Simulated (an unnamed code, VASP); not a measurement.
# Sn in VASP and in the unnamed code

```xyz
2
Lattice="-2.9204 2.9204 1.5886 2.9204 -2.9204 1.5886 2.9204 2.9204 -1.5886" Properties=species:S:1:pos:R:3 pbc="T T T"
Sn    0.0000    0.0000    0.0000
Sn    0.0000    2.9204    0.7943
```

Alike in both runs: task single point; functional LDA; k mesh 9 × 9 × 9; occupations fermi-dirac, width 0.05 eV; no spin polarisation.

|  | VASP | unnamed code |
| --- | --- | --- |
| version | VASP 6.6.1 | unnamed code |
| potentials or method | VASP PAW LDA potentials, release 64 (Sn_d) | unnamed-code PAW |
| plane-wave cutoff (eV) | 520 | 420 |
| valence electrons in the cell | 28 | 28 |

VASP gave:

```
gap on the k mesh at the Fermi level (eV)                     : none
pressure (GPa)                                                : -1.9
traceless stress, the component that is largest in VASP (GPa) : -0.27
```

Task: What did the unnamed code give for the same quantities?

Result: gap on the k mesh at the Fermi level (eV): none; pressure (GPa): -1.9; traceless stress, the component that is largest in VASP (GPa): -0.28.

LDA's correlation is that of Perdew and Zunger in VASP and of Perdew and Wang (1992) in the unnamed code. A gap of «none» marks a metal or a gap that the smearing closes.

Cost of the runs:

|  | VASP | unnamed code |
| --- | --- | --- |
| wall time | not given | 2.8 s |
| run on | 1 core | 2 threads |
| processor | AMD EPYC 7R13 (Zen 3) | Arm Neoverse V2 |
| launch command | `mpirun -np 1 vasp_std > vasp.out` | `dft run input.yaml --threads 2 --pin off --max-ram 5632MiB --backend cpu --events-out ev --progress --plain --runs-dir out` |

Each time is that of a single run on a shared host, so it is rough. A run may also have computed things that aren't shown. The unnamed code was a development build.
